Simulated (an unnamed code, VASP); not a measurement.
One calculation of Pd, two programs

INCAR

```
SYSTEM = Pd
PREC = Accurate
ENCUT = 520
EDIFF = 1E-6
ISMEAR = -1
SIGMA = 0.1
LREAL = .FALSE.
LASPH = .TRUE.
NELM = 60
ALGO = Normal
ISIF = 2
LWAVE = .FALSE.
LCHARG = .TRUE.
GGA = CA
LELF = .TRUE.
LVHAR = .TRUE.
NBANDS = 11
```

File KPOINTS:

```
Automatic mesh
0
G
  23 23 23
  0 0 0
```

POSCAR

```
Pd
1.0
    0.0000000000      1.9710630590      1.9710630590
    1.9710630590      0.0000000000      1.9710630590
    1.9710630590      1.9710630590      0.0000000000
Pd
1
Direct
    0.0000000000      0.0000000000      0.0000000000
```

Input for the unnamed code:

```yaml
crystal:
  lattice:
    - [0.0, 1.971063059, 1.971063059]
    - [1.971063059, 0.0, 1.971063059]
    - [1.971063059, 1.971063059, 0.0]
  atoms:
    - { symbol: Pd, position: [0.0, 0.0, 0.0] }
hamiltonian:
  xc: lda
  pseudopotentials:
    kind: paw
    paw:
      Pd: "pseudopotentials/Pd.paw"
basis:
  ecutwfc: 420
  fft_grid_basis: typed
kpoints:
  mp_grid: { grid: [23, 23, 23], shift: [0, 0, 0] }
magnetization:
  spin_polarized: false
scf:
  occupations: { method: fermi_dirac, width: 0.1 }
output:
  stress: true
```

Alike in both runs: task single point; functional LDA; k mesh 23 × 23 × 23; occupations fermi-dirac, width 0.1 eV; no spin polarisation.

```csv
,VASP,unnamed code
version,VASP 6.6.1,unnamed code
potentials or method,"VASP PAW LDA potentials, release 64 (Pd), cutoff 520 eV","plane waves (420 eV) with PAW, scalar-relativistic"
valence electrons in the cell,10,18
```

The unnamed code gave:

```
pressure (GPa) : -14.2
```

Question: What did VASP give for the same quantities?

Answer: Pressure (GPa): -14.0.

LDA's correlation is that of Perdew and Zunger in VASP and of Perdew and Wang (1992) in the unnamed code. VASP's potentials hold 10 valence electrons a cell and the unnamed code's 18, so a difference there can come from the potentials and not from the codes.
